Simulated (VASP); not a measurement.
# CsNiN (P-6m2) in VASP: single point with PBE

Aim: the single point of CsNiN with PBE.

Everything below comes from runs of VASP 6.6.1. Logs are shortened: lines on timing, memory, paths and dates and some standing lists are left out, and cuts for length are marked.

## 1. The cell of the first run

It takes space group P-6m2 (No. 187, hexagonal). The conventional cell has a = 4.433 Å, b = 4.433 Å, c = 3.308 Å, α = 90.00°, β = 90.00°, γ = 120.00°. Within 3.4 Å of Cs (site symmetry -6m2) lie 3 N at 2.56 Å and 6 Ni at 3.05 Å and 2 Cs at 3.31 Å. Within 2.2 Å of Ni (site symmetry -6m2) lie 2 N at 1.65 Å. Within 2.2 Å of N (site symmetry -6m2) lie 2 Ni at 1.65 Å.

## 2. Single point, PBE, collinear spin, ferromagnetic start

The input, INCAR:

```
SYSTEM = CsNiN
  ALGO = Normal
  EDIFF = 1E-6
  ENCUT = 700
  GGA = PE
  GGA_COMPAT = .FALSE.
  ISIF = 2
  ISMEAR = -1
  ISPIN = 2
  LASPH = .TRUE.
  LCHARG = .FALSE.
  LMAXMIX = 4
  LORBIT = 11
  LREAL = .FALSE.
  LWAVE = .FALSE.
  MAGMOM = 0 1 0
  NBANDS = 27
  NELM = 200
  PREC = Accurate
  SIGMA = 0.05
```

The input, KPOINTS:

```
k-points
0
G
  6 6 8
  0 0 0
```

The input, POSCAR:

```
CsNiN
1.0
    4.4327691459      0.0000000000      0.0000000000
   -2.2163845730      3.8388906894      0.0000000000
    0.0000000000      0.0000000000      3.3077045438
Cs Ni N
1 1 1
Direct
    0.6666666667      0.3333333333      0.5000000000
    0.3333333333      0.6666666667      0.0000000000
    0.3333333333      0.6666666667      0.5000000000
```

Potentials or basis: VASP PAW PBE potentials, release 64 (Cs_sv, Ni_sv_GW, N).

Run with:

```console
cat potpaw_PBE.64/Cs_sv/POTCAR potpaw_PBE.64/Ni_sv_GW/POTCAR potpaw_PBE.64/N/POTCAR > POTCAR
mpirun -np 1 vasp_std > vasp.out
```

OUTCAR:

```text
SYSTEM = CsNiN
   EDIFF = 1E-6
   ENCUT = 700
   GGA = PE
   ISIF = 2
   ISMEAR = -1
   ISPIN = 2
   LASPH = .TRUE.
   LORBIT = 11
   LREAL = .FALSE.
   NELM = 200
   PREC = Accurate

 ion  position               nearest neighbor table
   1  0.667  0.333  0.500-
   2  0.333  0.667  0.000-   3 1.65   3 1.65
   3  0.333  0.667  0.500-   2 1.65   2 1.65

  LATTYP: Found a hexagonal cell.
 ALAT       =     4.4327691459
 C/A-ratio  =     0.7461937301

  Lattice vectors:

 A1 = (   4.4327691459,   0.0000000000,   0.0000000000)
 A2 = (  -2.2163845730,   3.8388906894,   0.0000000000)
 A3 = (   0.0000000000,   0.0000000000,   3.3077045438)

Analysis of symmetry for initial positions (statically):
=====================================================================
 Subroutine PRICEL returns:
 Original cell was already a primitive cell.

 Routine SETGRP: Setting up the symmetry group for a
 hexagonal supercell.

 Subroutine GETGRP returns: Found 12 space group operations
 (whereof 12 operations were pure point group operations)
 out of a pool of 24 trial point group operations.

The static configuration has the point symmetry D_3h.

Analysis of symmetry for dynamics (positions and initial velocities):
=====================================================================
 Subroutine PRICEL returns:
 Original cell was already a primitive cell.

 Routine SETGRP: Setting up the symmetry group for a
 hexagonal supercell.

 Subroutine GETGRP returns: Found 12 space group operations
 (whereof 12 operations were pure point group operations)
 out of a pool of 24 trial point group operations.

The dynamic configuration has the point symmetry D_3h.

Analysis of structural, dynamic, and magnetic symmetry:
=====================================================================
 Subroutine PRICEL returns:
 Original cell was already a primitive cell.

 Routine SETGRP: Setting up the symmetry group for a
 hexagonal supercell.

 Subroutine GETGRP returns: Found 12 space group operations
 (whereof 12 operations were pure point group operations)
 out of a pool of 24 trial point group operations.

The overall configuration has the point symmetry D_3h.

 Subroutine INISYM returns: Found 12 space group operations
 (whereof 12 operations are pure point group operations),
 and found     1 'primitive' translations

----------------------------------------------------------------------------------------

                                     Primitive cell

  volume of cell :      56.2869

  direct lattice vectors                    reciprocal lattice vectors
     4.432769146  0.000000000  0.000000000     0.225592619  0.130245959  0.000000000
    -2.216384573  3.838890689  0.000000000     0.000000000  0.260491918  0.000000000
     0.000000000  0.000000000  3.307704544     0.000000000  0.000000000  0.302324463

  length of vectors
     4.432769146  4.432769146  3.307704544     0.260491918  0.260491918  0.302324463

  position of ions in fractional coordinates (direct lattice)
     0.666666667  0.333333333  0.500000000
     0.333333333  0.666666667  0.000000000
     0.333333333  0.666666667  0.500000000

  ion indices of the primitive-cell ions
   primitive index   ion index
                 1           1
                 2           2
                 3           3

----------------------------------------------------------------------------------------

 KPOINTS: k-points

Automatic generation of k-mesh.
 Grid dimensions read from file:
 generate k-points for:    6    6    8

 Generating k-lattice:

  Cartesian coordinates                     Fractional coordinates (reciprocal lattice)
     0.037598770  0.021707660  0.000000000     0.166666667  0.000000000  0.000000000
     0.000000000  0.043415320  0.000000000     0.000000000  0.166666667  0.000000000
     0.000000000  0.000000000  0.037790558     0.000000000  0.000000000  0.125000000

  Length of vectors
     0.043415320  0.043415320  0.037790558

  Shift w.r.t. Gamma in fractional coordinates (k-lattice)
     0.000000000  0.000000000  0.000000000

 Subroutine IBZKPT returns following result:
 ===========================================

 Found     35 irreducible k-points:

 Following reciprocal coordinates:
            Coordinates               Weight
  0.000000  0.000000  0.000000      1.000000
  0.166667  0.000000  0.000000      6.000000
  0.333333 -0.000000  0.000000      6.000000
  0.500000  0.000000  0.000000      3.000000
  0.166667  0.166667  0.000000      6.000000
  0.333333  0.166667  0.000000     12.000000
[... 16 lines left out ...]
  0.166667  0.000000  0.375000     12.000000
  0.333333 -0.000000  0.375000     12.000000
 [... further k-points ...]
   k-points           NKPTS =     35   k-points in BZ     NKDIM =     35   number of bands    NBANDS=     27
   number of dos      NEDOS =    301   number of ions     NIONS =      3
   total plane-waves  NPLWV =  48000
   dimension x,y,z NGX =    40 NGY =   40 NGZ =   30
   dimension x,y,z NGXF=    80 NGYF=   80 NGZF=   60
   ions per type =               1   1   1
   NGX,Y,Z   is equivalent  to a cutoff of  15.00, 15.00, 15.08 a.u.
   NGXF,Y,Z  is equivalent  to a cutoff of  30.00, 30.00, 30.16 a.u.
 SYSTEM =  CsNiN
   PREC   = accura    normal or accurate (medium, high low for compatibility)
   ISTART =      0    job   : 0-new  1-cont  2-samecut
   ICHARG =      2    charge: 1-file 2-atom 10-const
   ISPIN  =      2    spin polarized calculation?
   LNONCOLLINEAR =      F non collinear calculations
   LSORBIT =      F    spin-orbit coupling
   LASPH  =      T    aspherical Exc in radial PAW
   ENCUT  =  700.0 eV  51.45 Ry    7.17 a.u.   9.56  9.56  7.14*2*pi/ulx,y,z
   NELM   =    200;   NELMIN=  2; NELMDL= -5     # of ELM steps
   EDIFF  = 0.1E-05   stopping-criterion for ELM
   LREAL  =      F    real-space projection
   EDIFFG = 0.1E-04   stopping-criterion for IOM
   NSW    =      0    number of steps for IOM
   IBRION =     -1    ionic relax: 0-MD 1-quasi-New 2-CG
   NFREE  =      0    steps in history (QN), initial steepest desc. (CG)
   ISIF   =      2    stress and relaxation
   ISYM   =      2    0-nonsym 1-usesym 2-fastsym
   POTIM  = 0.5000    time-step for ionic-motion
   TEBEG  =    0.0;   TEEND  =   0.0 temperature during run
   PSTRESS=    0.0 pullay stress
   NELECT =      32.0000    total number of electrons
   NUPDOWN=      -1.0000    fix difference up-down
   EMIN   =  10.00;   EMAX   =-10.00  energy-range for DOS
   EFERMI =   0.00;   METHOD = LEGACY
   ISMEAR =    -1;   SIGMA  =   0.05  broadening in eV -4-tet -1-fermi 0-gaus
   EFERMI_NEDOS =   21; number of points for ismear=-14 and -15
   IALGO  =     38    algorithm
   IMIX   =      4    mixing-type and parameters
     AMIX     =   0.40;   BMIX     =  1.00
     AMIX_MAG =   1.60;   BMIX_MAG =  1.00
  volume/ion in A,a.u.               =      18.76       126.61
  Fermi-wavevector in a.u.,A,eV,Ry     =   1.356196  2.562838 25.024737  1.839266
  Thomas-Fermi vector in A             =   2.483219
   LORBIT       =     11    0 simple, 1 ext, 2 COOP (PROOUT), +10 PAW based schemes
   GGA     = PE    functional components
   LHFCALC =     F    Hartree Fock is set to
   AEXX    =    0.0000 exact exchange contribution
   IVDW    =     0    specifies the selected vdW correction
   LEPSILON=     F    determine dielectric tensor
   LRPA    =     F    only Hartree local field effects (RPA)
 spin polarized calculation
  energy-cutoff  :      700.00
  volume of cell :       56.29
 maximum number of plane-waves:      2402
 NGX is ok and might be reduce to    40

 number of electron      31.9999999 magnetization       0.0000070

 number of electron      31.9999999 magnetization      -0.0001221

 Free energy of the ion-electron system (eV)
  ---------------------------------------------------
  ext. energy  EPLUGINS =         0.00000000
  ---------------------------------------------------
  free energy    TOTEN  =       -13.07477089 eV

  energy without entropy =      -13.06256012  energy(sigma->0) =      -13.06866551

 E-fermi :   3.8423     XC(G=0): -10.1147

 val. band max:        3.8038707549   @ k =   0.3333   0.3333   0.2500
 cond. band min:       3.8684362666   @ k =   0.5000   0.0000   0.2500
 fundamental gap:      0.0645655117
 Fermi energy:         3.8422736573

 spin component 1

 k-point     1 :       0.0000    0.0000    0.0000
  band No.  band energies     occupation
      1     -99.6554      1.00000
      2     -60.7624      1.00000
      3     -59.7115      1.00000
      4     -59.7115      1.00000
      5     -17.7636      1.00000
      6     -11.0019      1.00000
[... 19 lines left out ...]
     26      15.5963      0.00000
     27      18.7460      0.00000
[... 661 lines left out ...]
 k-point    24 :       0.3333   -0.0000    0.3750
  band No.  band energies     occupation
      1     -99.6550      1.00000
      2     -60.7661      1.00000
      3     -59.7110      1.00000
      4     -59.7110      1.00000
      5     -17.0706      1.00000
      6     -10.5870      1.00000
[... 19 lines left out ...]
     26      17.7715      0.00000
     27      18.3978      0.00000

 [... further k-points ...]

 spin component 2

 k-point     1 :       0.0000    0.0000    0.0000
  band No.  band energies     occupation
      1     -99.6555      1.00000
      2     -60.7625      1.00000
      3     -59.7116      1.00000
      4     -59.7116      1.00000
      5     -17.7636      1.00000
      6     -11.0019      1.00000
[... 19 lines left out ...]
     26      15.5963      0.00000
     27      18.7544      0.00000
[... 661 lines left out ...]
 k-point    24 :       0.3333   -0.0000    0.3750
  band No.  band energies     occupation
      1     -99.6551      1.00000
      2     -60.7663      1.00000
      3     -59.7111      1.00000
      4     -59.7111      1.00000
      5     -17.0706      1.00000
      6     -10.5870      1.00000
[... 19 lines left out ...]
     26      17.7703      0.00000
     27      18.3980      0.00000

 [... further k-points ...]
[... 5 lines left out ...]
  --------------------------------------------------------------------------------------
  -------------------------------------------------------------------------------------
  Total       10.7727561     10.7727561     10.6992631     -0.0000000      0.0000000      0.0000000
  in kB      306.6407299    306.6407299    304.5487900     -0.0000000      0.0000000      0.0000000
  external PRESSURE =     305.9434166 kB  Pullay stress =       0.0000000 kB

 VOLUME and BASIS-vectors are now :
 -----------------------------------------------------------------------------
  energy-cutoff  :      700.00
  volume of cell :       56.29
      direct lattice vectors                 reciprocal lattice vectors
     4.432769146  0.000000000  0.000000000     0.225592619  0.130245959  0.000000000
    -2.216384573  3.838890689  0.000000000     0.000000000  0.260491918  0.000000000
     0.000000000  0.000000000  3.307704544     0.000000000  0.000000000  0.302324463

 POSITION                                       TOTAL-FORCE (eV/Angst)
 -----------------------------------------------------------------------------------
      2.21638      1.27963      1.65385         0.000000     -0.000000      0.000000
     -0.00000      2.55926      0.00000        -0.000000      0.000000      0.000000
     -0.00000      2.55926      1.65385        -0.000000      0.000000      0.000000
 -----------------------------------------------------------------------------------
    total drift:                               -0.000000      0.000000     -0.000000

  FREE ENERGIE OF THE ION-ELECTRON SYSTEM (eV)
  ---------------------------------------------------
  free  energy   TOTEN  =       -13.0747708941 eV

  energy  without entropy=      -13.0625601216  energy(sigma->0) =      -13.06866551

 total charge

# of ion       s       p       d       f       tot
--------------------------------------------------
    1        1.854   4.663   0.207   0.000   6.724
    2        2.351   6.442   7.846   0.026  16.665
    3        1.307   2.444   0.000   0.000   3.751
--------------------------------------------------
tot          5.512  13.549   8.053   0.026  27.140

 magnetization (x)

# of ion       s       p       d       f       tot
--------------------------------------------------
    1        0.000   0.000   0.000   0.000   0.000
    2       -0.000  -0.000  -0.000  -0.000  -0.000
    3        0.000  -0.000   0.000   0.000  -0.000
--------------------------------------------------
tot          0.000  -0.000  -0.000  -0.000  -0.000
```

It took 4.3 min on 1 thread of Intel Xeon Platinum 8375C at 2.90GHz (Ice Lake), shared host; peak memory 0.36 GiB.

What came out:

| Quantity | Value |
| --- | --- |
| Free energy | -13.0748 eV |
| Pressure | 30.6 GPa |
| Band gap on the k mesh | zero (filled and empty bands overlap) |
| Net moment | 0.00 μB per cell |
| Valence electrons inside the program's atomic spheres | Cs 6.72; Ni 16.66; N 3.75 |

Caveat: the cell stands under pressure; the moments typed at the start vanished in this run; spin-orbit coupling is left out, which moves the levels of the heavy elements.

The gap in the log of VASP goes by the Fermi energy; the results here count the filled bands.